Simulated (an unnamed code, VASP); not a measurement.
Ti9Si: VASP beside the unnamed code

Contents of INCAR:

```
  PREC = Accurate
  ENCUT = 520
  EDIFF = 1E-7
  ISMEAR = 0
  SIGMA = 0.1
  LREAL = F
  LASPH = T
  NELM = 100
  ALGO = Normal
  ISIF = 2
  LWAVE = F
  LCHARG = F
  LDIPOL = T
  IDIPOL = 3
  DIPOL = 0.5 0.5 0.321
  GGA = PE
  IVDW = 12
  NBANDS = 67
```

The input KPOINTS:

```
Automatic mesh
0
Gamma
  7 6 1
```

The input POSCAR:

```
Ti9Si
1.0
    4.4945043382      0.0000000000      0.0000000000
   -2.2472521691      4.7862921018      0.0000000000
    0.0000000000      0.0000000000     22.4132660637
Ti Si
9 1
Direct
    0.5255594000      0.0511188000      0.1784657349
    0.8306712800      0.6613425600      0.1953093904
    0.1357831600      0.2715663200      0.2121530459
    0.3562306800      0.7124613600      0.2795276677
    0.6645445056      0.3290253357      0.2959575213
    0.9709277949      0.9415834331      0.3131009545
    0.1918593660      0.3842771862      0.3807438705
    0.5022405383      0.0046866772      0.3942145273
    0.8055868414      0.6113259178      0.4155247181
    1.5555868414      1.3613259178      0.5404507326
```

Input for the unnamed code:

```yaml
crystal:
  lattice:
    - [4.4945043382, 0.0, 0.0]
    - [-2.2472521691, 4.7862921018, 0.0]
    - [0.0, 0.0, 22.4132660637]
  atoms:
    - { symbol: Ti, position: [0.5255594, 0.0511188, 0.1784657349] }
    - { symbol: Ti, position: [0.83067128, 0.66134256, 0.1953093904] }
    - { symbol: Ti, position: [0.13578316, 0.27156632, 0.2121530459] }
    - { symbol: Ti, position: [0.35623068, 0.71246136, 0.2795276677] }
    - { symbol: Ti, position: [0.6645445056, 0.3290253357, 0.2959575213] }
    - { symbol: Ti, position: [0.9709277949, 0.9415834331, 0.3131009545] }
    - { symbol: Ti, position: [0.191859366, 0.3842771862, 0.3807438705] }
    - { symbol: Ti, position: [0.5022405383, 0.0046866772, 0.3942145273] }
    - { symbol: Ti, position: [0.8055868414, 0.6113259178, 0.4155247181] }
    - { symbol: Si, position: [1.5555868414, 1.3613259178, 0.5404507326] }
basis:
  ecutwfc: 420
kpoints:
  mp_grid: { grid: [7, 6, 1] }
hamiltonian:
  xc: pbe
  pseudopotentials: { kind: paw, paw: { folder: soft_1 } }
  dispersion: d3bj
scf:
  occupations: { method: gaussian, width: 0.1 }
output:
  forces: true
  eigenvalues: true
efield:
  axis: 3
  dipole_correction: true
  ramp_width: 0.04
```

Alike in both runs: task single point; functional PBE; dispersion D3(BJ); k mesh 7 × 6 × 1; occupations gaussian, width 0.1 eV; no spin polarisation.

|  | VASP | unnamed code |
| --- | --- | --- |
| version | VASP 6.6.1 | unnamed code |
| potentials or method | VASP PAW PBE potentials, release 64 (Ti_sv, Si) | scalar-relativistic, plane waves, PAW |
| plane-wave cutoff (eV) | 520 | 420 |
| valence electrons in the cell | 112 | 112 |

|  | VASP | unnamed code | unnamed code less VASP |
| --- | --- | --- | --- |
| gap on the k mesh at the Fermi level (eV) | none | none | - |
| rms of the force components (eV/Å) | 0.440 | 0.441 | +0.0010 |

Atom by atom the forces differ by 0.005 eV/Å (rms over components). A gap of «none» marks a metal or a gap that the smearing closes. The unnamed code's warnings: vacuum below fermi.

How long it took:

- unnamed code: 42 s of wall time on 2 threads of an Intel Xeon 6975P-C (Granite Rapids), started by `dft run input.yaml --threads 2 --pin off --max-ram 6144MiB --backend cpu --events-out ev --progress --plain --runs-dir out`.

Each time is that of a single run on a shared host, so it is rough. A time includes anything else that the run computed. The unnamed code was a development build.
